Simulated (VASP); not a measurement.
Input of a VASP 6.6.1 run:

The input INCAR:

```
SYSTEM = ZnCu
PREC     = Accurate       ! precision mode
ENCUT    = 600            ! plane-wave cutoff, eV
EDIFF    = 1E-8           ! SCF threshold, eV
ISMEAR   = -1             ! smearing method
SIGMA    = 0.05           ! smearing width, eV
LREAL    = .False.        ! projectors in reciprocal space
LASPH    = .True.         ! aspherical terms in the spheres
NELM     = 120            ! most SCF steps
ALGO     = Normal         ! electronic algorithm
ISIF     = 3              ! what is computed and relaxed
LWAVE    = .False.        ! write WAVECAR
LCHARG   = .False.        ! write CHGCAR
GGA      = PS             ! functional
NBANDS   = 18             ! bands
IBRION   = 6              ! ionic algorithm
NFREE    = 2            
POTIM    = 0.015          ! step
NSW      = 1              ! ionic steps
GGA_COMPAT= .False.
```

KPOINTS

```
regular mesh
0
Gamma
  8 8 8
  0 0 0
```

The input POSCAR:

```
ZnCu
1.0
    2.9450000000      0.0000000000      0.0000000000
    0.0000000000      2.9450000000      0.0000000000
    0.0000000000      0.0000000000      2.9450000000
Zn Cu
1 1
Direct
    0.5000000000      0.5000000000      0.5000000000
    0.0000000000      0.0000000000      0.0000000000
```

Potentials or basis: VASP PAW PBE potentials, release 64 (Zn, Cu).

Run with:

```console
$ cat potpaw_PBE.64/Zn/POTCAR potpaw_PBE.64/Cu/POTCAR > POTCAR
$ mpirun -np 1 vasp_std > vasp.out
```

(1) What does it give for the elastic constants C11, C12, C44?

(2) Estimate the Voigt bulk modulus.

(3) Estimate the highest phonon frequency at Γ, LO-TO splitting left out.

## Answers

(1) 129, 106, 96 GPa.

(2) 114 GPa.

(3) 195 cm⁻¹.

Pressure term: the cell is under a tension of 3.7 GPa (a pressure of −3.7 GPa), the mean of the first three numbers on the first "in kB" line of OUTCAR. By convention, VASP's IBRION = 6 tables give the curvature of the energy in logarithmic strain, while the moduli and stability follow from the slopes of stress against strain. In a stressed cell the two differ by the pressure in the nine constants of the upper-left block (C11, C12, …, C33). So 3.7 GPa was taken from those nine, and the others, such as C44, are unchanged. That makes C11 129 GPa in place of 133, and the Voigt bulk modulus 114 GPa in place of 118.

Caveat: the cell is under stress, which shifts elastic constants; the PAW data sets were made with another functional, which shifts forces and pressure a little.

Cost: the PBEsol elastic-constant run behind this (2 atoms in its input) took 4.5 min on one MPI rank of Intel Xeon Platinum 8488C (Sapphire Rapids). The host was shared with other jobs, which can slow a run.
